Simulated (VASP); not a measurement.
## HfN: single point with r2SCAN

Crystal: HfN.

```
CELL_PARAMETERS angstrom
3.19992 0.00000 0.00000
1.59996 2.77122 0.00000
1.59996 0.92374 2.61273
ATOMIC_POSITIONS crystal
Hf 0.00000 0.00000 0.00000
N 0.50000 0.50000 0.50000
```

```json
{
  "Program": "VASP 6.6.1",
  "Task": "single point",
  "Functional": "r2SCAN",
  "Potentials or basis": "VASP PAW PBE potentials, release 64 (Hf_pv, N)",
  "Cutoff": "660 eV",
  "k mesh": "13 × 13 × 13",
  "Occupations": "methfessel-paxton, width 0.05 eV",
  "Spin": "no spin polarisation",
  "Dipole correction": "no",
  "Further INCAR settings": "ALGO = Normal; EDIFF = 1e-06; NBANDS = 14"
}
```

```json
{
  "Pressure": "-2.7 GPa",
  "Band gap on the k mesh": "zero (an odd number of electrons rules out a gap without spin polarisation)"
}
```

Levels at points of the mesh, in eV from the Fermi level:
| k point | band 6 | band 7 | band 8 | band 9 | band 10 | band 11 |
| --- | --- | --- | --- | --- | --- | --- |
| (0.00, 0.00, 0.00) | -3.52 | -3.52 | -0.44 | -0.44 | -0.44 | 1.90 |

Run time: 4.7 min on 1 thread of Intel Xeon 8481C (shared host), peak memory 0.2 GiB.

Caveat: the PAW data sets were made with another functional, which shifts forces and pressure a little; spin-orbit coupling is left out, which moves the levels of the heavy elements; an odd number of electrons without spin polarisation forces a metal; a magnetic or distorted state may lie lower.
